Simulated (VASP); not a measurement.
Input of a VASP 6.6.1 run:

The input INCAR:

```
ALGO = Normal
EDIFF = 1E-8
ENCUT = 520
ISIF = 2
ISMEAR = 0
LASPH = T
LCALCEPS = T
LCHARG = F
LMIXTAU = T
LREAL = F
LWAVE = F
METAGGA = R2SCAN
NELM = 60
PREC = Accurate
SIGMA = 0.01
```

KPOINTS

```
k-points
0
Gamma
  6 6 6
```

File POSCAR:

```
SrO
1.0
    3.1028650670      0.0000000000      0.0000000000
    0.0000000000      3.1028650670      0.0000000000
    0.0000000000      0.0000000000      3.1028650670
Sr O
1 1
Direct
    0.0000000000      0.0000000000      0.0000000000
    0.5000000000      0.5000000000      0.5000000000
```

Potentials or basis: VASP PAW PBE potentials, release 64 (Sr_sv, O).

Command:

```bash
$ cat potpaw_PBE.64/Sr_sv/POTCAR potpaw_PBE.64/O/POTCAR > POTCAR
$ mpirun -np 1 vasp_std > vasp.out
```

Question: Predict the electronic dielectric tensor (diagonal).

Answer: 4.08.

Question: Predict the Born charges (mean of the diagonal).

Answer: Sr +2.58; O -2.58 e.

Question: Predict the band gap on the k mesh.

Answer: 3.24 eV (least direct gap 3.30 eV).

Dipole moments of the cell (e·Å, modulo the quantum): ionic -9.309, -9.309, -9.309; electronic 0.000, 0.000, 0.005

Caveat: the structure was generated, so it needn't be the stable form of SrO. A k mesh can miss the band edges.

Time and hardware: the VASP run behind this (2 atoms in its input) needed 11 min (wall time) on one MPI rank of Intel Xeon Platinum 8259CL (Skylake/Cascade Lake). The host was shared with other jobs, which can slow a run.
